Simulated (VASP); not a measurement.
Here is a VASP 6.6.1 calculation.

Contents of INCAR:

```
PREC     = Accurate       # precision mode
ENCUT    = 500            # plane-wave cutoff, eV
EDIFF    = 1E-7           # SCF threshold, eV
ISMEAR   = 1              # smearing method
SIGMA    = 0.1            # smearing width, eV
LREAL    = False          # projectors in reciprocal space
LASPH    = True           # aspherical terms in the spheres
NELM     = 120            # most SCF steps
ALGO     = Normal         # electronic algorithm
ISIF     = 3              # what is computed and relaxed
LWAVE    = False          # write WAVECAR
LCHARG   = False          # write CHGCAR
GGA      = CA             # functional
IBRION   = 2              # ionic algorithm
NSW      = 80             # ionic steps
EDIFFG   = -0.005         # ionic threshold
GGA_COMPAT= False        
NELMIN   = 4
```

KPOINTS

```
regular mesh
0
Gamma
  12 12 12
```

Contents of POSCAR:

```
W
1.0
   -1.5823400000      1.5823400000      1.5823400000
    1.5823400000     -1.5823400000      1.5823400000
    1.5823400000      1.5823400000     -1.5823400000
W
1
Direct
    0.0000000000      0.0000000000      0.0000000000
```

Potentials or basis: VASP PAW LDA potentials, release 64 (W_sv).

Run with:

```console
$ cat potpaw_LDA.64/W_sv/POTCAR > POTCAR
$ mpirun -np 1 vasp_std > vasp.out
```

Question: Predict the relaxed cell.

Answer: a = 2.720 Å, b = 2.720 Å, c = 2.720 Å, α = 109.47°, β = 109.47°, γ = 109.47°.

Question: What does it give for the band gap on the k mesh?

Answer: Zero (bands 7 and 8 overlap by 6.62 eV).

Question: Estimate the space group after relaxing (to 0.1 Å).

Answer: Im-3m (No. 229).

Question: Predict the relaxed volume.

Answer: 15.48 Å³/atom.

Step by step:
```csv
step,energy change (eV),largest force (eV/Å),pressure (GPa),volume (Å³)
1,0.0000,0.0000,-7.30,15.85
2,0.1064,0.0000,32.15,14.25
3,-0.0084,0.0000,-0.20,15.49
4,-0.0084,0.0000,-0.03,15.48
```

Caveat: spin-orbit coupling is left out, which moves the levels of the heavy elements. Zero-point motion and thermal expansion aren't in these numbers.

Cost: the LDA cell relaxation behind this needed 19 s of wall time on one MPI rank of Intel Xeon (Emerald Rapids). The host was shared, so the time is rough.
